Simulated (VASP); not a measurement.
# ZnO (zincite) (P6_3mc) in VASP: elastic constants with PBE

Aim: the elastic constants of ZnO (zincite) with PBE.

All numbers are computed with VASP 6.6.1; they aren't measurements. Logs are shortened: lines on timing, memory, paths and dates and some standing lists are left out, and cuts for length are marked.

### 1 The cell of the first run

The structure is hexagonal, space group P6_3mc (No. 186). Conventional cell: a = 3.249 Å, b = 3.249 Å, c = 5.206 Å, α = 90.00°, β = 90.00°, γ = 120.00°. Within 2.6 Å of Zn (site symmetry 3m) lie 4 O at 1.97 to 1.98 Å. Within 2.6 Å of O (site symmetry 3m) lie 4 Zn at 1.97 to 1.98 Å.

### 2 Elastic constants, PBE

The input, INCAR:

```
PREC = Accurate ; ENCUT = 600
EDIFF = 1E-8 ; ISMEAR = 0
SIGMA = 0.01 ; LREAL = False
LASPH = True ; NELM = 100
ALGO = Normal ; ISIF = 3
LWAVE = False ; LCHARG = True
GGA = PE ; IBRION = 6
NFREE = 2 ; POTIM = 0.015
NSW = 1
```

The input, KPOINTS:

```
regular mesh
0
Gamma
  9 9 5
```

The input, POSCAR:

```
ZnO
1.0
    3.2493080000      0.0000000000      0.0000000000
   -1.6246540000      2.8139832700      0.0000000000
    0.0000000000      0.0000000000      5.2057090000
Zn O
2 2
Direct
    0.3333333333      0.6666666667      0.5000000000
    0.6666666667      0.3333333333      0.0000000000
    0.6666666667      0.3333333333      0.3790100000
    0.3333333333      0.6666666667      0.8790100000
```

Potentials or basis: VASP PAW PBE potentials, release 64 (Zn, O).

Launch:

```
$ cat potpaw_PBE.64/Zn/POTCAR potpaw_PBE.64/O/POTCAR > POTCAR
$ mpirun -np 1 vasp_std > vasp.out
```

OUTCAR:

```text
PREC = Accurate
   ENCUT = 600
   EDIFF = 1E-8
   ISMEAR = 0
   LREAL = False
   LASPH = True
   NELM = 100
   ISIF = 3
   GGA = PE
   IBRION = 6
   NFREE = 2
   POTIM = 0.015
   NSW = 1

 ion  position               nearest neighbor table
   1  0.333  0.667  0.500-   4 1.97   3 1.98   3 1.98   3 1.98
   2  0.667  0.333  0.000-   3 1.97   4 1.98   4 1.98   4 1.98
   3  0.667  0.333  0.379-   2 1.97   1 1.98   1 1.98   1 1.98
   4  0.333  0.667  0.879-   1 1.97   2 1.98   2 1.98   2 1.98

  LATTYP: Found a hexagonal cell.
 ALAT       =     3.2493080000
 C/A-ratio  =     1.6020977390

  Lattice vectors:

 A1 = (   3.2493080000,   0.0000000000,   0.0000000000)
 A2 = (  -1.6246540000,   2.8139832700,   0.0000000000)
 A3 = (   0.0000000000,   0.0000000000,   5.2057090000)

Analysis of symmetry for initial positions (statically):
=====================================================================
 Subroutine PRICEL returns:
 Original cell was already a primitive cell.

 Routine SETGRP: Setting up the symmetry group for a
 hexagonal supercell.

 Subroutine GETGRP returns: Found 12 space group operations
 (whereof  6 operations were pure point group operations)
 out of a pool of 24 trial point group operations.

The static configuration has the point symmetry C_3v.
 The point group associated with its full space group is C_6v.

Analysis of symmetry for dynamics (positions and initial velocities):
=====================================================================
 Subroutine PRICEL returns:
 Original cell was already a primitive cell.

 Routine SETGRP: Setting up the symmetry group for a
 hexagonal supercell.

 Subroutine GETGRP returns: Found 12 space group operations
[... 371 lines left out ...]
      3      -4.4820      2.00000
      4      -4.4820      2.00000
      5      -4.4744      2.00000
      6      -4.4275      2.00000
[... 589 lines left out ...]
     21       8.9677      0.00000
     22       9.3210      0.00000

 [... further k-points ...]

------------------------ aborting loop because EDIFF is reached ----------------------------------------

  FORCE on cell =-STRESS in cart. coord.  units (eV):
  Direction    XX          YY          ZZ          XY          YZ          ZX
  --------------------------------------------------------------------------------------
  -------------------------------------------------------------------------------------
  Total        1.4711171      1.4711171      2.2284280      0.0000000      0.0000000      0.0000000
  in kB       49.5182809     49.5182808     75.0096096      0.0000000      0.0000000      0.0000000
  external PRESSURE =      58.0153905 kB  Pullay stress =       0.0000000 kB
[... 19 lines left out ...]
  FREE ENERGIE OF THE ION-ELECTRON SYSTEM (eV)
  ---------------------------------------------------
  free  energy   TOTEN  =       -17.8237254142 eV

  energy  without entropy=      -17.8237254142  energy(sigma->0) =      -17.82372541

 INTERNAL STRAIN TENSORS FROM STRAINED CELLS
 ============================================

 INTERNAL STRAIN TENSOR FOR ION    1 for displacements in x,y,z  (eV/Angst):
          X           Y           Z          XY          YZ          ZX
  --------------------------------------------------------------------------------
  x     0.00000     0.00000     0.00000    -7.52417    -0.00000    -4.81859
  y    -7.55055     7.56465     0.00000     0.00004    -4.74032    -0.00004
  z    -4.74308    -4.74713    10.62653    -0.00109    -0.00143    -0.00004

 INTERNAL STRAIN TENSORS FROM DISPLACED ATOMS
 ============================================

 INTERNAL STRAIN TENSOR FOR ION    1 for displacements in x,y,z  (eV/Angst):
          X           Y           Z          XY          YZ          ZX
  --------------------------------------------------------------------------------
  x     0.00000    -0.00000     0.00000    -7.52632     0.00000    -4.81631
  y    -7.52632     7.52632     0.00000     0.00000    -4.81632     0.00000
  z    -4.81640    -4.81640    10.42000     0.00000     0.00000     0.00000

 INTERNAL STRAIN TENSOR FOR ION    4 for displacements in x,y,z  (eV/Angst):
          X           Y           Z          XY          YZ          ZX
  --------------------------------------------------------------------------------
  x     0.00000     0.00000     0.00000    -8.51236     0.00000     4.82024
  y    -8.51236     8.51236     0.00000     0.00000     4.82025     0.00000
  z     4.76317     4.76317   -10.45469     0.00000     0.00000     0.00000

 Eigenvectors and eigenvalues of the dynamical matrix
 ----------------------------------------------------

   1 f  =   16.413857 THz   103.131303 2PiTHz  547.507327 cm-1    67.882226 meV
             X         Y         Z           dx          dy          dz
     -0.000000  1.875989  2.602854    -0.000000   -0.000000   -0.112659
      1.624654  0.937994  0.000000     0.000000    0.000000    0.112659
      1.624654  0.937994  1.973016     0.000000    0.000000   -0.698074
     -0.000000  1.875989  4.575870    -0.000000   -0.000000    0.698074
[... 71 lines left out ...]
  12 f/i=    0.012943 THz     0.081322 2PiTHz    0.431726 cm-1     0.053527 meV
             X         Y         Z           dx          dy          dz
     -0.000000  1.875989  2.602854     0.000000   -0.000000    0.633458
      1.624654  0.937994  0.000000     0.000000   -0.000000    0.633458
      1.624654  0.937994  1.973016     0.000000   -0.000000    0.314215
     -0.000000  1.875989  4.575870     0.000000   -0.000000    0.314215

--------------------------------------------------------------------------------------------------------

 ELASTIC MODULI CONTR FROM IONIC RELAXATION (kBar)
 Direction    XX          YY          ZZ          XY          YZ          ZX
 --------------------------------------------------------------------------------
 XX        -753.2980    326.8562    464.6220     -0.0000     -0.0000     -0.0000
 YY         326.8562   -753.2980    464.6220      0.0000     -0.0000      0.0000
 ZZ         464.6220    464.6220  -1012.4410      0.0000     -0.0000      0.0000
 XY          -0.0000      0.0000      0.0000   -540.0771      0.0000     -0.0000
 YZ           0.0000      0.0000     -0.0000      0.0000   -212.0126     -0.0000
 ZX          -0.0000      0.0000      0.0000      0.0000     -0.0000   -212.0116
 --------------------------------------------------------------------------------

 TOTAL ELASTIC MODULI (kBar)
 Direction    XX          YY          ZZ          XY          YZ          ZX
 --------------------------------------------------------------------------------
 XX        1996.9663   1292.2185   1155.4542     -0.0000     -0.0000     -0.0000
 YY        1292.2185   1996.9663   1155.4542      0.0000     -0.0000      0.0000
 ZZ        1155.4542   1155.4542   2128.5949      0.0000     -0.0000      0.0000
 XY          -0.0000      0.0000      0.0000    352.3739      0.0000     -0.0000
 YZ           0.0000      0.0000     -0.0000      0.0000    322.3368     -0.0000
 ZX          -0.0000      0.0000      0.0000      0.0000     -0.0000    322.3376
 --------------------------------------------------------------------------------
```

Wall time 32 min (1 thread of Intel Xeon Platinum 8259CL at 2.50GHz (Skylake/Cascade Lake), shared host); peak memory 0.48 GiB.

Results:

- Voigt bulk modulus: 154 GPa
- Highest phonon frequency at Γ, LO-TO splitting left out: 548 cm⁻¹

Phonon frequencies in cm⁻¹ (negative: imaginary):
```tsv
q point	frequencies
(0.000, 0.000, 0.000)	0 0 0 82 82 257 391 395 395 429 429 548
```

Elastic tensor in Voigt notation (GPa, in the Cartesian axes of the cell as first typed):
```
205 134 122   0   0   0
134 205 122   0   0   0
122 122 220   0   0   0
  0   0   0  32   0   0
  0   0   0   0  32   0
  0   0   0   0   0  35
```

Clamped-ion elastic tensor (GPa):
```
280 102  75   0   0   0
102 280  75   0   0   0
 75  75 321   0   0   0
  0   0   0  53   0   0
  0   0   0   0  53   0
  0   0   0   0   0  89
```

Pressure term: the pressures along x, y and z are 5.2, 5.2 and 7.0 GPa, from the first "in kB" line of OUTCAR. That line isn't among those quoted here. With IBRION = 6, VASP's tables follow a convention in which the nine constants of the upper-left block (C11, C12, …, C33) lack the cell's pressure, while stability, moduli and sound speeds follow from the slopes of stress against strain, which include it. So each of those nine had the mean of the pressures along its two axes added, and the others, such as C44, are unchanged. For a stress that isn't hydrostatic this is approximate, and the constants may still be off by about 1.8 GPa. That makes C11 205 GPa in place of 200, and the Voigt bulk modulus 154 GPa in place of 148. The table in the OUTCAR excerpt is as VASP printed it.

Caveat: the cell is under stress, which shifts elastic constants.
